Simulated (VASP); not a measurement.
# SiO2 (P6_522) in VASP: notebook

Runs on SiO2. Level: r2SCAN. Tasks: single point.

Everything below comes from runs of VASP 6.6.1. Logs are shortened: lines on timing, memory, paths and dates and some standing lists are left out, and cuts for length are marked.

### Step 1. The cell of the first run

It takes space group P6_522 (No. 179, hexagonal). Conventional cell: a = 7.154 Å, b = 7.154 Å, c = 6.424 Å, α = 90.00°, β = 90.00°, γ = 120.00°. Within 2.1 Å of Si (site symmetry 2) lie 4 O at 1.55 to 1.56 Å. Within 2.1 Å of O (site symmetry 2) lie 2 Si at 1.56 Å. O (site symmetry 2) has 2 Si at 1.55 Å within 2.1 Å.

### Step 2. Single point, r2SCAN (15.82 Å³/atom)

POSCAR

```
SiO2
1.0
    7.1544564539      0.0000000000      0.0000000000
   -3.5772282270      6.1959410394      0.0000000000
    0.0000000000      0.0000000000      6.4244242967
Si O
6 12
Direct
    0.5424577314      0.7712288657      0.4166666667
    0.4575422686      0.2287711343      0.9166666667
    0.2287711343      0.4575422686      0.7500000000
    0.7712288657      0.2287711343      0.5833333333
    0.7712288657      0.5424577314      0.2500000000
    0.2287711343      0.7712288657      0.0833333333
    0.6043357751      0.3956642249      0.0833333333
    0.0000000000      0.7010067109      0.1666666667
    0.7913284498      0.3956642249      0.4166666667
    0.7010067109      0.7010067109      0.3333333333
    0.2989932891      0.2989932891      0.8333333333
    0.6043357751      0.2086715502      0.7500000000
    0.2086715502      0.6043357751      0.9166666667
    0.2989932891      0.0000000000      0.0000000000
    0.0000000000      0.2989932891      0.6666666667
    0.3956642249      0.7913284498      0.2500000000
    0.3956642249      0.6043357751      0.5833333333
    0.7010067109      0.0000000000      0.5000000000
```

INCAR.step1

```
SYSTEM = SiO2
ALGO = Normal
EDIFF = 1E-5
ENCUT = 660
GGA = PE
GGA_COMPAT = .FALSE.
ISMEAR = 0
LASPH = .TRUE.
LCHARG = .FALSE.
LREAL = .FALSE.
LWAVE = .TRUE.
NBANDS = 63
NELM = 120
PREC = Accurate
SIGMA = 0.02
```

INCAR.step2

```
SYSTEM = SiO2
ALGO = Normal
EDIFF = 1E-6
ENCUT = 660
GGA_COMPAT = .FALSE.
ISIF = 2
ISMEAR = 0
ISTART = 1
LASPH = .TRUE.
LCHARG = .FALSE.
LMIXTAU = .TRUE.
LREAL = .FALSE.
LWAVE = .FALSE.
METAGGA = R2SCAN
NBANDS = 63
NELM = 120
PREC = Accurate
SIGMA = 0.02
```

KPOINTS

```
k-points
0
G
  6 6 4
  0 0 0
```

Potentials or basis: VASP PAW PBE potentials, release 64 (Si, O).

The run is started by

```
cat potpaw_PBE.64/Si/POTCAR potpaw_PBE.64/O/POTCAR > POTCAR
cp INCAR.step1 INCAR
mpirun -np 1 vasp_std > vasp.out
cp INCAR.step2 INCAR
mpirun -np 1 vasp_std > vasp.out
```

OUTCAR:

```text
SYSTEM = SiO2
   EDIFF = 1E-6
   ENCUT = 660
   ISIF = 2
   ISMEAR = 0
   ISTART = 1
   LASPH = .TRUE.
   LREAL = .FALSE.
   METAGGA = R2SCAN
   NELM = 120
   PREC = Accurate

 ion  position               nearest neighbor table
   1  0.542  0.771  0.417-  18 1.55  10 1.55  17 1.56  16 1.56   4 3.03   5 3.03   3 3.10   6 3.10

   2  0.458  0.229  0.917-  14 1.55  11 1.55   7 1.56  12 1.56   6 3.03   3 3.03   5 3.10   4 3.10

   3  0.229  0.458  0.750-  15 1.55  11 1.55  17 1.56  13 1.56   4 3.03   2 3.03   1 3.10   6 3.10

   4  0.771  0.229  0.583-  18 1.55  15 1.55   9 1.56  12 1.56   1 3.03   3 3.03   5 3.10   2 3.10

   5  0.771  0.542  0.250-   8 1.55  10 1.55   7 1.56   9 1.56   6 3.03   1 3.03   2 3.10   4 3.10

   6  0.229  0.771  0.083-  14 1.55   8 1.55  13 1.56  16 1.56   2 3.03   5 3.03   3 3.10   1 3.10

   7  0.604  0.396  0.083-   2 1.56   5 1.56
   8  0.000  0.701  0.167-   5 1.55   6 1.55
   9  0.791  0.396  0.417-   4 1.56   5 1.56
  10  0.701  0.701  0.333-   5 1.55   1 1.55
  11  0.299  0.299  0.833-   3 1.55   2 1.55
  12  0.604  0.209  0.750-   4 1.56   2 1.56
  13  0.209  0.604  0.917-   6 1.56   3 1.56
  14  0.299  0.000  0.000-   2 1.55   6 1.55
  15  0.000  0.299  0.667-   3 1.55   4 1.55
  16  0.396  0.791  0.250-   6 1.56   1 1.56
  17  0.396  0.604  0.583-   1 1.56   3 1.56
  18  0.701  0.000  0.500-   1 1.55   4 1.55

  LATTYP: Found a hexagonal cell.
 ALAT       =     7.1544564539
 C/A-ratio  =     0.8979611992

  Lattice vectors:

 A1 = (   7.1544564539,   0.0000000000,   0.0000000000)
 A2 = (  -3.5772282270,   6.1959410394,   0.0000000000)
 A3 = (   0.0000000000,   0.0000000000,   6.4244242967)

Analysis of symmetry for initial positions (statically):
=====================================================================
 Subroutine PRICEL returns:
 Original cell was already a primitive cell.

 Routine SETGRP: Setting up the symmetry group for a
 hexagonal supercell.

 Subroutine GETGRP returns: Found 12 space group operations
 (whereof  2 operations were pure point group operations)
 out of a pool of 24 trial point group operations.

The static configuration has the point symmetry C_2 .
 The point group associated with its full space group is D_6 .

Analysis of symmetry for dynamics (positions and initial velocities):
=====================================================================
 Subroutine PRICEL returns:
 Original cell was already a primitive cell.

 Routine SETGRP: Setting up the symmetry group for a
 hexagonal supercell.

 Subroutine GETGRP returns: Found 12 space group operations
 (whereof  2 operations were pure point group operations)
 out of a pool of 24 trial point group operations.

The dynamic configuration has the point symmetry C_2 .
 The point group associated with its full space group is D_6 .

 Subroutine INISYM returns: Found 12 space group operations
 (whereof  2 operations are pure point group operations),
 and found     1 'primitive' translations

----------------------------------------------------------------------------------------

                                     Primitive cell

  volume of cell :     284.7857

  direct lattice vectors                    reciprocal lattice vectors
     7.154456454  0.000000000  0.000000000     0.139773022  0.080697992  0.000000000
    -3.577228227  6.195941039  0.000000000     0.000000000  0.161395984  0.000000000
     0.000000000  0.000000000  6.424424297     0.000000000  0.000000000  0.155655971

  length of vectors
     7.154456454  7.154456454  6.424424297     0.161395984  0.161395984  0.155655971

  position of ions in fractional coordinates (direct lattice)
     0.542457731  0.771228866  0.416666667
     0.457542269  0.228771134  0.916666667
     0.228771134  0.457542269  0.750000000
     0.771228866  0.228771134  0.583333333
     0.771228866  0.542457731  0.250000000
     0.228771134  0.771228866  0.083333333
[... 10 lines left out ...]
     0.395664225  0.604335775  0.583333333
     0.701006711  0.000000000  0.500000000

  ion indices of the primitive-cell ions
   primitive index   ion index
                 1           1
                 2           2
                 3           3
                 4           4
                 5           5
                 6           6
[... 10 lines left out ...]
                17          17
                18          18

----------------------------------------------------------------------------------------

 KPOINTS: k-points

Automatic generation of k-mesh.
 Grid dimensions read from file:
 generate k-points for:    6    6    4

 Generating k-lattice:

  Cartesian coordinates                     Fractional coordinates (reciprocal lattice)
     0.023295504  0.013449665  0.000000000     0.166666667 -0.000000000  0.000000000
     0.000000000  0.026899331  0.000000000     0.000000000  0.166666667  0.000000000
     0.000000000  0.000000000  0.038913993     0.000000000  0.000000000  0.250000000

  Length of vectors
     0.026899331  0.026899331  0.038913993

  Shift w.r.t. Gamma in fractional coordinates (k-lattice)
     0.000000000  0.000000000  0.000000000

 Subroutine IBZKPT returns following result:
 ===========================================

 Found     21 irreducible k-points:

 Following reciprocal coordinates:
            Coordinates               Weight
  0.000000  0.000000  0.000000      1.000000
  0.166667  0.000000  0.000000      6.000000
  0.333333  0.000000  0.000000      6.000000
  0.500000  0.000000  0.000000      3.000000
  0.166667  0.166667  0.000000      6.000000
  0.333333  0.166667  0.000000     12.000000
[... 13 lines left out ...]
  0.333333  0.166667  0.500000     12.000000
  0.333333  0.333333  0.500000      2.000000
   k-points           NKPTS =     21   k-points in BZ     NKDIM =     21   number of bands    NBANDS=     63
   number of dos      NEDOS =    301   number of ions     NIONS =     18
   total plane-waves  NPLWV = 194400
   dimension x,y,z NGX =    60 NGY =   60 NGZ =   54
   dimension x,y,z NGXF=   120 NGYF=  120 NGZF=  108
   ions per type =               6  12
   NGX,Y,Z   is equivalent  to a cutoff of  13.94, 13.94, 13.97 a.u.
   NGXF,Y,Z  is equivalent  to a cutoff of  27.88, 27.88, 27.95 a.u.
 SYSTEM =  SiO2
   PREC   = accura    normal or accurate (medium, high low for compatibility)
   ISTART =      1    job   : 0-new  1-cont  2-samecut
   ICHARG =      0    charge: 1-file 2-atom 10-const
   ISPIN  =      1    spin polarized calculation?
   LNONCOLLINEAR =      F non collinear calculations
   LSORBIT =      F    spin-orbit coupling
   LASPH  =      T    aspherical Exc in radial PAW
   ENCUT  =  660.0 eV  48.51 Ry    6.96 a.u.  14.99 14.99 13.46*2*pi/ulx,y,z
   NELM   =    120;   NELMIN=  2; NELMDL=  0     # of ELM steps
   EDIFF  = 0.1E-05   stopping-criterion for ELM
   LREAL  =      F    real-space projection
   EDIFFG = 0.1E-04   stopping-criterion for IOM
   NSW    =      0    number of steps for IOM
   IBRION =     -1    ionic relax: 0-MD 1-quasi-New 2-CG
   NFREE  =      0    steps in history (QN), initial steepest desc. (CG)
   ISIF   =      2    stress and relaxation
   ISYM   =      2    0-nonsym 1-usesym 2-fastsym
   POTIM  = 0.5000    time-step for ionic-motion
   TEBEG  =    0.0;   TEEND  =   0.0 temperature during run
   PSTRESS=    0.0 pullay stress
   NELECT =      96.0000    total number of electrons
   NUPDOWN=      -1.0000    fix difference up-down
   EMIN   =  10.00;   EMAX   =-10.00  energy-range for DOS
   EFERMI =   0.00;   METHOD = LEGACY
   ISMEAR =     0;   SIGMA  =   0.02  broadening in eV -4-tet -1-fermi 0-gaus
   EFERMI_NEDOS =   21; number of points for ismear=-14 and -15
   IALGO  =     38    algorithm
   IMIX   =      4    mixing-type and parameters
     AMIX     =   0.40;   BMIX     =  1.00
     AMIX_MAG =   1.60;   BMIX_MAG =  1.00
  volume/ion in A,a.u.               =      15.82       106.77
  Fermi-wavevector in a.u.,A,eV,Ry     =   1.139355  2.153069 17.662139  1.298131
  Thomas-Fermi vector in A             =   2.276059
   LORBIT       =      0    0 simple, 1 ext, 2 COOP (PROOUT), +10 PAW based schemes
   METAGGA = R2SCAN    functional components
   LHFCALC =     F    Hartree Fock is set to
   AEXX    =    0.0000 exact exchange contribution
   IVDW    =     0    specifies the selected vdW correction
   LEPSILON=     F    determine dielectric tensor
   LRPA    =     F    only Hartree local field effects (RPA)
 non-spin polarized calculation
 Gauss-broadening in eV      SIGMA  =   0.02
  energy-cutoff  :      660.00
  volume of cell :      284.79
 maximum number of plane-waves:     11000
 NGX is ok and might be reduce to    60

 number of electron      96.0000020 magnetization

 Free energy of the ion-electron system (eV)
  ---------------------------------------------------
  ext. energy  EPLUGINS =         0.00000000
  ---------------------------------------------------
  free energy    TOTEN  =      -176.37891075 eV

  energy without entropy =     -176.37891075  energy(sigma->0) =     -176.37891075

 E-fermi :  -0.9001     XC(G=0):  -7.9588

 val. band max:       -1.0436090407   @ k =   0.3333   0.3333   0.0000
 cond. band min:       5.2757605324   @ k =   0.0000   0.0000   0.0000
 fundamental gap:      6.3193695731
 Fermi energy:        -0.9000836873

 k-point     1 :       0.0000    0.0000    0.0000
  band No.  band energies     occupation
      1     -21.9565      2.00000
      2     -21.0366      2.00000
      3     -20.9042      2.00000
      4     -20.9042      2.00000
      5     -20.4305      2.00000
      6     -20.4305      2.00000
[... 52 lines left out ...]
     59      10.4805      0.00000
     60      10.9249      0.00000

 k-point     2 :       0.1667    0.0000    0.0000
  band No.  band energies     occupation
      1     -21.9175      2.00000
      2     -21.1293      2.00000
      3     -20.9399      2.00000
      4     -20.9189      2.00000
      5     -20.4027      2.00000
      6     -20.3451      2.00000
[... 52 lines left out ...]
     59      10.4122      0.00000
     60      10.8711      0.00000

 k-point     3 :       0.3333    0.0000    0.0000
  band No.  band energies     occupation
      1     -21.8070      2.00000
      2     -21.3486      2.00000
      3     -20.9555      2.00000
      4     -20.9450      2.00000
      5     -20.3489      2.00000
      6     -20.2332      2.00000
[... 1070 lines left out ...]
      6     -20.1604      2.00000
[... 52 lines left out ...]
     59      10.3277      0.00000
     60      10.3277      0.00000

 k-point    21 :       0.3333    0.3333    0.5000
  band No.  band energies     occupation
      1     -21.4432      2.00000
      2     -21.4432      2.00000
      3     -21.2330      2.00000
      4     -21.2330      2.00000
      5     -20.1488      2.00000
      6     -20.1488      2.00000
[... 52 lines left out ...]
     59      10.3277      0.00000
     60      10.3277      0.00000
 [bands above 60 left out]

------------------------ aborting loop because EDIFF is reached ----------------------------------------

  FORCE on cell =-STRESS in cart. coord.  units (eV):
  Direction    XX          YY          ZZ          XY          YZ          ZX
  --------------------------------------------------------------------------------------
  -------------------------------------------------------------------------------------
  Total       33.9637305     33.9637305     33.9523985     -0.0000000     -0.0000000      0.0000000
  in kB      191.0767437    191.0767437    191.0129911     -0.0000000     -0.0000000      0.0000000
  external PRESSURE =     191.0554928 kB  Pullay stress =       0.0000000 kB

 VOLUME and BASIS-vectors are now :
 -----------------------------------------------------------------------------
  energy-cutoff  :      660.00
  volume of cell :      284.79
      direct lattice vectors                 reciprocal lattice vectors
     7.154456454  0.000000000  0.000000000     0.139773022  0.080697992  0.000000000
    -3.577228227  6.195941039  0.000000000     0.000000000  0.161395984  0.000000000
     0.000000000  0.000000000  6.424424297     0.000000000  0.000000000  0.155655971

 POSITION                                       TOTAL-FORCE (eV/Angst)
 -----------------------------------------------------------------------------------
      1.12213      4.77849      2.67684         0.034007      0.019634     -0.000000
      2.45510      1.41745      5.88906        -0.034007     -0.019634      0.000000
     -0.00000      2.83490      4.81832         0.000000     -0.039268      0.000000
      4.69936      1.41745      3.74758         0.034007     -0.019634      0.000000
      3.57723      3.36104      1.60611        -0.000000      0.039268      0.000000
     -1.12213      4.77849      0.53537        -0.034007      0.019634     -0.000000
[... 10 lines left out ...]
      0.66892      3.74443      3.74758        -0.008344      0.004817     -0.000000
      5.01532      0.00000      3.21221        -0.033247      0.000000      0.000000
 -----------------------------------------------------------------------------------
    total drift:                                0.000000     -0.000000      0.000000

  FREE ENERGIE OF THE ION-ELECTRON SYSTEM (eV)
  ---------------------------------------------------
  free  energy   TOTEN  =      -176.3789107481 eV

  energy  without entropy=     -176.3789107481  energy(sigma->0) =     -176.37891075
```

Run time: 19 min. Hardware: 1 thread of Intel Xeon 6975P-C (Granite Rapids), shared host; peak memory 0.7 GiB.

What came out:

```yaml
Free_energy: -176.3789 eV
Pressure: 19.1 GPa
Largest_force: 0.039 eV/Å
Band_gap_on_the_k_mesh: 6.32 eV (least direct gap 6.44 eV)
```

Forces on the atoms (eV/Å):
```
Si   0.034  0.020  0.000
Si  -0.034 -0.020  0.000
Si   0.000 -0.039  0.000
Si   0.034 -0.020  0.000
Si   0.000  0.039  0.000
Si  -0.034  0.020  0.000
O    0.008 -0.005  0.000
O    0.017 -0.029  0.000
O   -0.008 -0.005  0.000
O   -0.017 -0.029  0.000
O    0.017  0.029  0.000
O    0.000  0.010  0.000
O    0.008  0.005  0.000
O    0.033  0.000  0.000
O   -0.017  0.029  0.000
O    0.000 -0.010  0.000
O   -0.008  0.005  0.000
O   -0.033  0.000  0.000
```

Caveat: the cell stands under pressure; the PAW data sets were made with another functional, which shifts forces and pressure a little.

[end of part 1 of 2]
